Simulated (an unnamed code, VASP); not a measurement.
**GaAs: VASP beside the unnamed code**

The input INCAR:

```
PREC = Accurate
ENCUT = 400
EDIFF = 1E-8
ISMEAR = -1
SIGMA = 0.05
LREAL = F
LASPH = T
NELM = 120
ALGO = Normal
ISIF = 2
LWAVE = F
LCHARG = F
GGA = PE
LEFG = T
NBANDS = 16
GGA_COMPAT = F
```

The input KPOINTS:

```
Automatic mesh
0
Gamma
  11 11 11
```

The input POSCAR:

```
GaAs
1.0
    0.0282685000      2.8409842500      2.8409842500
    2.8409842500      0.0282685000      2.8409842500
    2.8409842500      2.8409842500      0.0282685000
Ga As
1 1
Direct
    0.0000000000      0.0000000000      0.0000000000
    0.7500000000      0.7500000000      0.7500000000
```

Input for the unnamed code:

```yaml
crystal:
  lattice:
    - [0.0282685, 2.84098425, 2.84098425]
    - [2.84098425, 0.0282685, 2.84098425]
    - [2.84098425, 2.84098425, 0.0282685]
  atoms:
    - { symbol: Ga, position: [0.0, 0.0, 0.0] }
    - { symbol: As, position: [0.75, 0.75, 0.75] }
kpoints:
  mp_grid: { grid: [11, 11, 11] }
scf:
  occupations: { method: fermi_dirac, width: 0.05 }
hamiltonian:
  xc: pbe
  pseudopotentials: { kind: all_electron, datasets: crystal }
output:
  forces: true
  stress: true
  eigenvalues: true
  efg: { contact_densities: true }
```

Change from the starting cell: equal xy, yz and zx shear strains of +1 %, crystal datasets.

Alike in both runs: task electric field gradients; functional PBE; k mesh 11 × 11 × 11; occupations fermi-dirac, width 0.05 eV; no spin polarisation.

```csv
,VASP,unnamed code
version,VASP 6.6.1,unnamed code
potentials or method,"VASP PAW PBE potentials, release 64 (Ga_d, As), cutoff 400 eV","all-electron PAW with datasets made for the crystal, scalar-relativistic"
```

The unnamed code gave:

| Property | Result |
| --- | --- |
| rms of the force components (eV/Å) | 0.074 |
| size of Vzz on the site where it differs most (V/Å²) | 8.3 |

Question: What did VASP give for the same quantities?

Answer: rms of the force components (eV/Å): 0.075; size of Vzz on the site where it differs most (V/Å²): 8.5.

Atom by atom the forces differ by 0.001 eV/Å (rms over components). The unnamed code ran all-electron here, and VASP with PAW potentials.

Run times:

- unnamed code: 13 s of wall time on 1 thread of an Intel Xeon 6975P-C (Granite Rapids), started by `dft run input.yaml --threads 1 --pin off --max-ram 3072MiB --backend cpu --events-out ev --progress --plain --runs-dir out`.

Each time is that of a single run on a host shared with other jobs, which can slow it. A run may also have computed things that aren't shown. The unnamed code was a development build. These times show the scale of the cost.
